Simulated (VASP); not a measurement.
Ni2H, 3 atoms in the cell. It takes space group P3m1 (No. 156, trigonal). Conventional cell: a = 2.516 Å, b = 2.516 Å, c = 4.184 Å, α = 90.00°, β = 90.00°, γ = 120.00°. Within 2.7 Å of Ni (site symmetry 3m) lie 3 H at 1.82 Å and 12 Ni at 2.48 to 2.61 Å. Ni (site symmetry 3m) has 3 H at 1.80 Å and 12 Ni at 2.48 to 2.61 Å within 2.7 Å. H (site symmetry 3m) has 6 Ni at 1.80 to 1.82 Å within 2.4 Å. 

* Program: VASP 6.6.1
* Task: single point
* Functional: PBEsol
* Potentials or basis: VASP PAW PBE potentials, release 64 (Ni, H)
* Cutoff: 600 eV
* k mesh: 10 × 10 × 6
* Occupations: gaussian, width 0.02 eV
* Spin: collinear spin, ferromagnetic start
* Starting moments: [1.28, 1.26, 0.06] μB
* Fixed moment: 2.7 μB
* Dipole correction: no
* Further INCAR settings: ALGO = Normal; EDIFF = 1e-06; NBANDS = 22

Potentials or basis: VASP PAW PBE potentials, release 64 (Ni, H).

Command:

```sh
$ cat potpaw_PBE.64/Ni/POTCAR potpaw_PBE.64/H/POTCAR > POTCAR
$ mpirun -np 1 vasp_std > vasp.out
```

Hardware: 1 thread of Intel Xeon 8259CL (shared host).

Q: Estimate the wall time of this run.

A: It took 2.4 min on 1 thread of Intel Xeon 8259CL (shared host), peak memory 0.2 GiB. Counts: scf iterations 15, k points 72.
